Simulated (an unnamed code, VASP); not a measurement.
**CoO in VASP and in the unnamed code**

Contents of INCAR:

```
SYSTEM = CoO
PREC = Accurate ; ENCUT = 520
EDIFF = 1E-6 ; ISMEAR = 0
SIGMA = 0.15 ; LREAL = .False.
LASPH = .True. ; NELM = 150
ALGO = Normal ; ISIF = 2
LWAVE = .False. ; LCHARG = .False.
ISPIN = 2 ; MAGMOM = 2.7 0.34
LORBIT = 11 ; LMAXMIX = 4
GGA = PE ; NBANDS = 18
```

The input KPOINTS:

```
Automatic mesh
0
Gamma
  24 24 24
  0 0 0
```

Contents of POSCAR:

```
CoO
1.0
    1.5453433649      0.8922044077      2.3674485175
   -1.5453433649      0.8922044077      2.3674485175
    0.0000000000     -1.7844088155      2.3674485175
Co O
1 1
Direct
    0.0000000000      0.0000000000      0.0000000000
    0.5000000000      0.5000000000      0.5000000000
```

Input for the unnamed code:

```yaml
crystal:
  lattice:
    - [1.5453433649, 0.8922044077, 2.3674485175]
    - [-1.5453433649, 0.8922044077, 2.3674485175]
    - [0.0, -1.7844088155, 2.3674485175]
  atoms:
    - { symbol: Co, position: [0.0, 0.0, 0.0], spin: 2.7 }
    - { symbol: O, position: [0.5, 0.5, 0.5], spin: 0.34 }
basis:
  ecutwfc: 420
kpoints:
  mp_grid: { grid: [24, 24, 24] }
hamiltonian:
  xc: pbe
scf:
  occupations: { method: gaussian, width: 0.15 }
output:
  forces: true
  stress: true
  eigenvalues: true
  populations: true
  write_density: true
  write_potential: true
  elf: true
  volumetric_format: npy
magnetization:
  spin_polarized: true
```

Change from the starting cell: strain +0.000 along x and y, +0.030 along z, atoms carried along.

Alike in both runs: task single point; functional PBE; k mesh 24 × 24 × 24; occupations gaussian, width 0.15 eV; collinear spin.

|  | VASP | unnamed code |
| --- | --- | --- |
| version | VASP 6.6.1 | unnamed code |
| potentials or method | VASP PAW PBE potentials, release 64 (Co, O) | scalar-relativistic, plane waves, PAW |
| plane-wave cutoff (eV) | 520 | 420 |
| valence electrons in the cell | 15 | 23 |

The unnamed code gave:

| Property | Result |
| --- | --- |
| gap on the k mesh at the Fermi level (eV) | none |
| pressure (GPa) | -4.2 |
| traceless stress, the component that is largest in VASP (GPa) | -0.12 |
| net moment per atom (μB) | 1.47 |
| size of the moment on the site where the two differ most (μB) | 2.50 |

Problem. What did VASP give for the same quantities?

Solution. gap on the k mesh at the Fermi level (eV): none; pressure (GPa): -4.8; traceless stress, the component that is largest in VASP (GPa): 0.01; net moment per atom (μB): 1.45; size of the moment on the site where the two differ most (μB): 2.56.

Site moments also hang on the region over which each program counts them. A gap of «none» marks a metal or a gap that the smearing closes. VASP's potentials hold 15 valence electrons a cell and the unnamed code's 23, so a difference there can come from the potentials and not from the codes.

Cost of the runs:

- unnamed code: 45 s of wall time on 2 threads of an Arm Neoverse V2, started by `dft run input.yaml --threads 2 --pin off --max-ram 5120MiB --backend cpu --events-out ev --progress --plain --runs-dir out`.

Each run was timed once on a shared host, so it is rough. A time includes anything else that the run computed. The unnamed code was a development build. These times show the scale of the cost.
